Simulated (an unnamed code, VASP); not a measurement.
**Two plane-wave programs on GaP**

The input INCAR:

```
PREC = Accurate
ENCUT = 520
EDIFF = 1E-7
ISMEAR = 0
SIGMA = 0.05
LREAL = F
LASPH = T
NELM = 100
ALGO = Normal
ISIF = 2
LWAVE = F
LCHARG = F
NBANDS = 26
```

KPOINTS

```
Automatic mesh
0
Gamma
  12 12 12
```

The input POSCAR:

```
GaP
1.0
    1.9430151755      1.1218003346      6.1735776963
   -1.9430151755      1.1218003346      6.1735776963
    0.0000000000     -2.2436006692      6.1735776963
Ga P
2 2
Direct
    0.4353720000      0.4353720000      0.4353720000
    0.5646280000      0.5646280000      0.5646280000
    0.0573890000      0.0573890000      0.0573890000
    0.9426110000      0.9426110000      0.9426110000
```

Input for the unnamed code:

```yaml
crystal:
  lattice:
    - [1.9430151755, 1.1218003346, 6.1735776963]
    - [-1.9430151755, 1.1218003346, 6.1735776963]
    - [0.0, -2.2436006692, 6.1735776963]
  atoms:
    - { symbol: Ga, position: [0.435372, 0.435372, 0.435372] }
    - { symbol: Ga, position: [0.564628, 0.564628, 0.564628] }
    - { symbol: P, position: [0.057389, 0.057389, 0.057389] }
    - { symbol: P, position: [0.942611, 0.942611, 0.942611] }
basis:
  ecutwfc: 420
kpoints:
  mp_grid: { grid: [12, 12, 12] }
hamiltonian:
  xc: lda
scf:
  occupations: { method: gaussian, width: 0.05 }
output:
  forces: true
  stress: true
  eigenvalues: true
  write_density: true
  write_potential: true
  elf: true
  volumetric_format: npy
```

Change from the starting cell: strain +0.000 along x and y, -0.040 along z, atoms carried along.

Alike in both runs: task single point; functional LDA; k mesh 12 × 12 × 12; occupations gaussian, width 0.05 eV; no spin polarisation.

```csv
,VASP,unnamed code
version,VASP 6.6.1,unnamed code
potentials or method,"VASP PAW LDA potentials, release 64 (Ga_d, P)","scalar-relativistic, plane waves, PAW"
plane-wave cutoff (eV),520,420
valence electrons in the cell,36,36
```

The unnamed code gave:

```
gap on the k mesh at the Fermi level (eV)                     : 0.70
least direct gap on the mesh (eV)                             : 0.70
pressure (GPa)                                                : -1.4
traceless stress, the component that is largest in VASP (GPa) : 6.33
rms of the force components (eV/Å)                            : 0.371
```

Q: What did VASP give for the same quantities?

A: gap on the k mesh at the Fermi level (eV): 0.70; least direct gap on the mesh (eV): 0.71; pressure (GPa): -1.3; traceless stress, the component that is largest in VASP (GPa): 6.27; rms of the force components (eV/Å): 0.352.

LDA's correlation is that of Perdew and Zunger in VASP and of Perdew and Wang (1992) in the unnamed code. Atom by atom the forces differ by 0.020 eV/Å (rms over components).

Cost of the runs:

|  | unnamed code | VASP |
| --- | --- | --- |
| wall time | 23 s | not given |
| run on | 1 thread | 1 core |
| processor | Intel Xeon at 2.7 GHz | Intel Xeon Platinum 8488C (Sapphire Rapids) |
| launch command | `dft run input.yaml --threads 1 --pin off --max-ram 2560MiB --backend cpu --events-out ev --progress --plain --runs-dir out` | `mpirun -np 1 vasp_std > vasp.out` |

Each time is that of a single run on a host shared with other jobs, which can slow it. A run may also have computed things that aren't shown. The unnamed code was a development build.
